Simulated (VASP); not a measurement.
Input of a VASP 6.6.1 run:

INCAR

```
ALGO = Normal
EDIFF = 1E-7
ENCUT = 520
GGA = PE
ISIF = 2
ISMEAR = 0
LASPH = True
LCHARG = False
LREAL = False
LWAVE = False
NBANDS = 23
NELM = 80
PREC = Accurate
SIGMA = 0.1
```

File KPOINTS:

```
k-points
0
Gamma
  10 10 10
```

POSCAR

```
CsSe
1.0
    0.0000000000      4.2398231364      4.2398231364
    4.2398231364      0.0000000000      4.2398231364
    4.2398231364      4.2398231364      0.0000000000
Cs Se
2 2
Direct
    0.5000000000      0.5000000000      0.5000000000
    0.7500000000      0.7500000000      0.7500000000
    0.0000000000      0.0000000000      0.0000000000
    0.2500000000      0.2500000000      0.2500000000
```

Potentials or basis: VASP PAW PBE potentials, release 64 (Cs_sv, Se).

The run is started by

```sh
$ cat potpaw_PBE.64/Cs_sv/POTCAR potpaw_PBE.64/Se/POTCAR > POTCAR
$ mpirun -np 1 vasp_std > vasp.out
```

Task: Estimate the band gap on the k mesh.

Result: Zero (bands 15 and 16 overlap by 0.61 eV).

Task: Predict the pressure.

Result: 0.1 GPa.

Caveat: spin-orbit coupling is left out, which moves the levels of the heavy elements.

Timing: the PBE single point behind this (4 atoms in its input) took 2.1 min (wall time) on one MPI rank of AMD EPYC 9R45 (Zen 5). The host was shared with other jobs, which can slow a run.
